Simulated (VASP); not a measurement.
# MoW (an interface model) in VASP: single point with PBE

Aim: the single point of MoW (an interface model) with PBE.

All numbers are computed with VASP 6.6.1; they aren't measurements. Logs are shortened: lines on timing, memory, paths and dates and some standing lists are left out, and cuts for length are marked.

### Step 1. The cell of the first run

The cell holds layers of an interface, 8 atoms: a = 2.757 Å, b = 2.757 Å, c = 28.507 Å, α = 90.00°, β = 90.00°, γ = 109.47°.

### Step 2. Single point, PBE

INCAR

```
SYSTEM = MoW
ALGO = Normal
DIPOL = 0.5 0.5 0.489
EDIFF = 1E-6
ENCUT = 400
GGA = PE
GGA_COMPAT = .FALSE.
IDIPOL = 3
ISIF = 2
ISMEAR = 1
LASPH = .TRUE.
LCHARG = .FALSE.
LDIPOL = .TRUE.
LREAL = .FALSE.
LWAVE = .FALSE.
NBANDS = 66
NELM = 120
NELMDL = -8
PREC = Accurate
SIGMA = 0.1
```

KPOINTS

```
k-points
0
G
  9 9 1
  0 0 0
```

POSCAR

```
MoW
1.0
    2.7571790179      0.0000000004      0.0000000000
   -0.9190597059      2.5994932956      0.0000000000
    0.0000000000      0.0000000000     28.5070089583
W Mo
4 4
Direct
    0.0000000000      0.0000000000      0.2104745541
    0.5000000000      0.5000000000      0.2869705371
    0.0000000000      0.0000000000      0.3660306796
    0.5000000000      0.5000000000      0.4444893378
    0.5000000000      0.5000000000      0.5360422540
    0.0000000000      0.0000000000      0.6132093639
    0.5000000000      0.5000000000      0.6915788089
    0.0000000000      0.0000000000      0.7656604704
```

Potentials or basis: VASP PAW PBE potentials, release 64 (W_sv, Mo_sv).

Started as:

```console
cat potpaw_PBE.64/W_sv/POTCAR potpaw_PBE.64/Mo_sv/POTCAR > POTCAR
mpirun -np 1 vasp_std > vasp.out
```

OUTCAR:

```text
SYSTEM = MoW
   EDIFF = 1E-6
   ENCUT = 400
   GGA = PE
   ISIF = 2
   ISMEAR = 1
   LASPH = .TRUE.
   LREAL = .FALSE.
   NELM = 120
   NELMDL = -8
   PREC = Accurate

 ion  position               nearest neighbor table
   1  0.000  0.000  0.210-   2 2.70   2 2.70   2 3.13   2 3.13
   2  0.500  0.500  0.287-   1 2.70   1 2.70   3 2.76   3 2.76   1 3.13   1 3.13   3 3.19   3 3.19

   3  0.000  0.000  0.366-   4 2.75   4 2.75   2 2.76   2 2.76   4 3.17   4 3.17   2 3.19   2 3.19

   4  0.500  0.500  0.444-   5 2.61   3 2.75   3 2.75   3 3.17   3 3.17
   5  0.500  0.500  0.536-   4 2.61   6 2.72   6 2.72   6 3.15   6 3.15
   6  0.000  0.000  0.613-   5 2.72   5 2.72   7 2.74   7 2.74   5 3.15   5 3.15   7 3.17   7 3.17

   7  0.500  0.500  0.692-   8 2.64   8 2.64   6 2.74   6 2.74   8 3.09   8 3.09   6 3.17   6 3.17

   8  0.000  0.000  0.766-   7 2.64   7 2.64   7 3.09   7 3.09

  LATTYP: Found a base centered orthorhombic cell.
 ALAT       =     3.1837160679
 B/A-ratio  =     1.4142135813
 C/A-ratio  =     8.9540048014

  Lattice vectors:

 A1 = (   2.7571790179,   0.0000000004,   0.0000000000)
 A2 = (  -0.9190597059,   2.5994932956,   0.0000000000)
 A3 = (   0.0000000000,   0.0000000000,  28.5070089583)

Analysis of symmetry for initial positions (statically):
=====================================================================
 Subroutine PRICEL returns:
 Original cell was already a primitive cell.

 Routine SETGRP: Setting up the symmetry group for a
 base centered orthorhombic supercell.

 Subroutine GETGRP returns: Found  4 space group operations
 (whereof  4 operations were pure point group operations)
 out of a pool of  8 trial point group operations.

The static configuration has the point symmetry C_2v.

Analysis of symmetry for dynamics (positions and initial velocities):
=====================================================================
 Subroutine PRICEL returns:
 Original cell was already a primitive cell.

 Routine SETGRP: Setting up the symmetry group for a
 base centered orthorhombic supercell.

 Subroutine GETGRP returns: Found  4 space group operations
 (whereof  4 operations were pure point group operations)
 out of a pool of  8 trial point group operations.

The dynamic configuration has the point symmetry C_2v.

 Subroutine INISYM returns: Found  4 space group operations
 (whereof  4 operations are pure point group operations),
 and found     1 'primitive' translations

----------------------------------------------------------------------------------------

                                     Primitive cell

  volume of cell :     204.3174

  direct lattice vectors                    reciprocal lattice vectors
     2.757179018  0.000000000  0.000000000     0.362689544  0.128230123  0.000000000
    -0.919059706  2.599493296  0.000000000    -0.000000000  0.384690355  0.000000000
     0.000000000  0.000000000 28.507008958     0.000000000  0.000000000  0.035079092

  length of vectors
     2.757179018  2.757179018 28.507008958     0.384690355  0.384690355  0.035079092

  position of ions in fractional coordinates (direct lattice)
     0.000000000  0.000000000  0.210474554
     0.500000000  0.500000000  0.286970537
     0.000000000  0.000000000  0.366030680
     0.500000000  0.500000000  0.444489338
     0.500000000  0.500000000  0.536042254
     0.000000000  0.000000000  0.613209364
     0.500000000  0.500000000  0.691578809
     0.000000000  0.000000000  0.765660470

  ion indices of the primitive-cell ions
   primitive index   ion index
                 1           1
                 2           2
                 3           3
                 4           4
                 5           5
                 6           6
                 7           7
                 8           8

----------------------------------------------------------------------------------------

 KPOINTS: k-points

Automatic generation of k-mesh.
 Grid dimensions read from file:
 generate k-points for:    9    9    1

 Generating k-lattice:

  Cartesian coordinates                     Fractional coordinates (reciprocal lattice)
     0.040298838  0.014247791  0.000000000     0.111111111  0.000000000  0.000000000
    -0.000000000  0.042743373  0.000000000     0.000000000  0.111111111  0.000000000
     0.000000000  0.000000000  0.035079092     0.000000000  0.000000000  1.000000000

  Length of vectors
     0.042743373  0.042743373  0.035079092

  Shift w.r.t. Gamma in fractional coordinates (k-lattice)
     0.000000000  0.000000000  0.000000000

 Subroutine IBZKPT returns following result:
 ===========================================

 Found     25 irreducible k-points:

 Following reciprocal coordinates:
            Coordinates               Weight
  0.000000  0.000000  0.000000      1.000000
  0.111111  0.000000  0.000000      4.000000
  0.222222  0.000000  0.000000      4.000000
  0.333333  0.000000  0.000000      4.000000
  0.444444  0.000000  0.000000      4.000000
  0.111111  0.111111  0.000000      2.000000
[... 16 lines left out ...]
 -0.333333  0.333333  0.000000      2.000000
  0.444444  0.444444  0.000000      2.000000
   k-points           NKPTS =     25   k-points in BZ     NKDIM =     25   number of bands    NBANDS=     66
   number of dos      NEDOS =    301   number of ions     NIONS =      8
   total plane-waves  NPLWV =  62208
   dimension x,y,z NGX =    18 NGY =   18 NGZ =  192
   dimension x,y,z NGXF=    36 NGYF=   36 NGZF=  384
   ions per type =               4   4
   NGX,Y,Z   is equivalent  to a cutoff of  10.85, 10.85, 11.20 a.u.
   NGXF,Y,Z  is equivalent  to a cutoff of  21.71, 21.71, 22.39 a.u.
 SYSTEM =  MoW
   PREC   = accura    normal or accurate (medium, high low for compatibility)
   ISTART =      0    job   : 0-new  1-cont  2-samecut
   ICHARG =      2    charge: 1-file 2-atom 10-const
   ISPIN  =      1    spin polarized calculation?
   LNONCOLLINEAR =      F non collinear calculations
   LSORBIT =      F    spin-orbit coupling
   LASPH  =      T    aspherical Exc in radial PAW
   ENCUT  =  400.0 eV  29.40 Ry    5.42 a.u.   4.50  4.50 46.49*2*pi/ulx,y,z
   NELM   =    120;   NELMIN=  2; NELMDL= -8     # of ELM steps
   EDIFF  = 0.1E-05   stopping-criterion for ELM
   LREAL  =      F    real-space projection
   EDIFFG = 0.1E-04   stopping-criterion for IOM
   NSW    =      0    number of steps for IOM
   IBRION =     -1    ionic relax: 0-MD 1-quasi-New 2-CG
   NFREE  =      0    steps in history (QN), initial steepest desc. (CG)
   ISIF   =      2    stress and relaxation
   ISYM   =      2    0-nonsym 1-usesym 2-fastsym
   POTIM  = 0.5000    time-step for ionic-motion
   TEBEG  =    0.0;   TEEND  =   0.0 temperature during run
   PSTRESS=    0.0 pullay stress
   NELECT =     112.0000    total number of electrons
   NUPDOWN=      -1.0000    fix difference up-down
   EMIN   =  10.00;   EMAX   =-10.00  energy-range for DOS
   EFERMI =   0.00;   METHOD = LEGACY
   ISMEAR =     1;   SIGMA  =   0.10  broadening in eV -4-tet -1-fermi 0-gaus
   EFERMI_NEDOS =   21; number of points for ismear=-14 and -15
   IALGO  =     38    algorithm
   IMIX   =      4    mixing-type and parameters
     AMIX     =   0.40;   BMIX     =  1.00
     AMIX_MAG =   1.60;   BMIX_MAG =  1.00
  volume/ion in A,a.u.               =      25.54       172.35
  Fermi-wavevector in a.u.,A,eV,Ry     =   1.339818  2.531888 24.423977  1.795112
  Thomas-Fermi vector in A             =   2.468180
   LORBIT       =      0    0 simple, 1 ext, 2 COOP (PROOUT), +10 PAW based schemes
   GGA     = PE    functional components
   LHFCALC =     F    Hartree Fock is set to
   AEXX    =    0.0000 exact exchange contribution
   IVDW    =     0    specifies the selected vdW correction
   LEPSILON=     F    determine dielectric tensor
   LRPA    =     F    only Hartree local field effects (RPA)
 non-spin polarized calculation
 Methfessel and Paxton  Order N= 1 SIGMA  =   0.10
  energy-cutoff  :      400.00
  volume of cell :      204.32
 maximum number of plane-waves:      3763
 NGX is ok and might be reduce to    18
   NGX =  9   NGY =  9   NGZ = 93

 dipolmoment           0.000000      0.000000      0.000529 electrons x Angstroem

 number of electron     112.0000020 magnetization

 dipolmoment           0.000000      0.000000     -0.012903 electrons x Angstroem

 Free energy of the ion-electron system (eV)
  ---------------------------------------------------
  ext. energy  EPLUGINS =         0.00000000
  ---------------------------------------------------
  free energy    TOTEN  =       -91.55052888 eV

  energy without entropy =      -91.55136165  energy(sigma->0) =      -91.55080647

 E-fermi :   5.6777     XC(G=0):  -9.1995

 val. band max:        5.6673095474   @ k =  -0.2222   0.1111   0.0000
 cond. band min:       5.6851793823   @ k =  -0.2222   0.2222   0.0000
 fundamental gap:      0.0178698349
 Fermi energy:         5.6777469359

 k-point     1 :       0.0000    0.0000    0.0000
  band No.  band energies     occupation
      1     -68.5180      2.00000
      2     -68.4420      2.00000
      3     -68.4013      2.00000
      4     -68.2927      2.00000
      5     -55.5517      2.00000
      6     -55.4206      2.00000
[... 58 lines left out ...]
     65       7.2214     -0.00000
     66       7.2886     -0.00000

 k-point     2 :       0.1111    0.0000    0.0000
  band No.  band energies     occupation
      1     -68.5081      2.00000
      2     -68.4343      2.00000
      3     -68.3964      2.00000
      4     -68.2863      2.00000
      5     -55.5321      2.00000
      6     -55.4055      2.00000
[... 58 lines left out ...]
     65       7.0609     -0.00000
     66       7.2397     -0.00000

 k-point     3 :       0.2222    0.0000    0.0000
  band No.  band energies     occupation
      1     -68.4821      2.00000
      2     -68.4149      2.00000
      3     -68.3845      2.00000
      4     -68.2702      2.00000
      5     -55.4807      2.00000
      6     -55.3677      2.00000
[... 1438 lines left out ...]
     65       7.4004     -0.00000
     66       7.7794      0.00000

 k-point    24 :       0.4444    0.4444    0.0000
  band No.  band energies     occupation
      1     -68.3984      2.00000
      2     -68.3343      2.00000
      3     -68.3073      2.00000
      4     -68.1908      2.00000
      5     -55.3223      2.00000
      6     -55.2187      2.00000
[... 58 lines left out ...]
     65       8.8883      0.00000
     66       9.1660      0.00000

 [... further k-points ...]

------------------------ aborting loop because EDIFF is reached ----------------------------------------

 vacuum level on the upper side and lower side of the slab       (xc-potential included)        -0.507        -0.170

  FORCE on cell =-STRESS in cart. coord.  units (eV):
  Direction    XX          YY          ZZ          XY          YZ          ZX
  --------------------------------------------------------------------------------------
  -------------------------------------------------------------------------------------
  Total       -5.6385334     -6.4552582      0.0424522     -1.1550232      0.0000000      0.0000000
  in kB      -44.2151821    -50.6196198      0.3328936     -9.0572423      0.0000000      0.0000000
  external PRESSURE =     -31.5006361 kB  Pullay stress =       0.0000000 kB

 VOLUME and BASIS-vectors are now :
 -----------------------------------------------------------------------------
  energy-cutoff  :      400.00
  volume of cell :      204.32
      direct lattice vectors                 reciprocal lattice vectors
     2.757179018  0.000000000  0.000000000     0.362689544  0.128230123  0.000000000
    -0.919059706  2.599493296  0.000000000    -0.000000000  0.384690355  0.000000000
     0.000000000  0.000000000 28.507008958     0.000000000  0.000000000  0.035079092

 POSITION                                       TOTAL-FORCE (eV/Angst)
 -----------------------------------------------------------------------------------
      0.00000      0.00000      6.00000        -0.000000      0.000000     -0.037561
      0.91906      1.29975      8.18067         0.000000      0.000000      0.005829
      0.00000      0.00000     10.43444         0.000000      0.000000      0.003396
      0.91906      1.29975     12.67106        -0.000000      0.000000     -0.007179
      0.91906      1.29975     15.28096        -0.000000      0.000000      0.006715
      0.00000      0.00000     17.48076         0.000000      0.000000      0.000454
      0.91906      1.29975     19.71484         0.000000      0.000000     -0.003535
      0.00000      0.00000     21.82669         0.000000      0.000000      0.031882
 -----------------------------------------------------------------------------------
    total drift:                                0.000000      0.000000     -0.000477

  FREE ENERGIE OF THE ION-ELECTRON SYSTEM (eV)
  ---------------------------------------------------
  free  energy   TOTEN  =       -91.5505288760 eV

  energy  without entropy=      -91.5513616526  energy(sigma->0) =      -91.55080647

 vacuum level on the upper side and lower side of the slab         9.876        10.225
```

Wall time 15 min (1 thread of Intel Xeon 8259CL, shared host); peak memory 0.34 GiB.

What came out:

| Property | Result |
| --- | --- |
| Free energy | -91.5505 eV |
| Largest force | 0.038 eV/Å |
| Band gap on the k mesh | zero (bands 56 and 57 overlap by 1.84 eV) |

Forces on the atoms (eV/Å):
```
W    0.000  0.000 -0.038
W    0.000  0.000  0.006
W    0.000  0.000  0.003
W    0.000  0.000 -0.007
Mo   0.000  0.000  0.007
Mo   0.000  0.000  0.000
Mo   0.000  0.000 -0.004
Mo   0.000  0.000  0.032
```

Levels at points of the mesh, in eV from the Fermi level:
| k point | band 52 | band 53 | band 54 | band 55 | band 56 | band 57 | band 58 | band 59 | band 60 | band 61 |
| --- | --- | --- | --- | --- | --- | --- | --- | --- | --- | --- |
| (0.00, 0.00, 0.00) | -1.20 | -1.17 | -1.11 | -0.78 | -0.71 | -0.11 | 0.10 | 0.46 | 0.78 | 1.13 |

Caveat: spin-orbit coupling is left out, which moves the levels of the heavy elements.
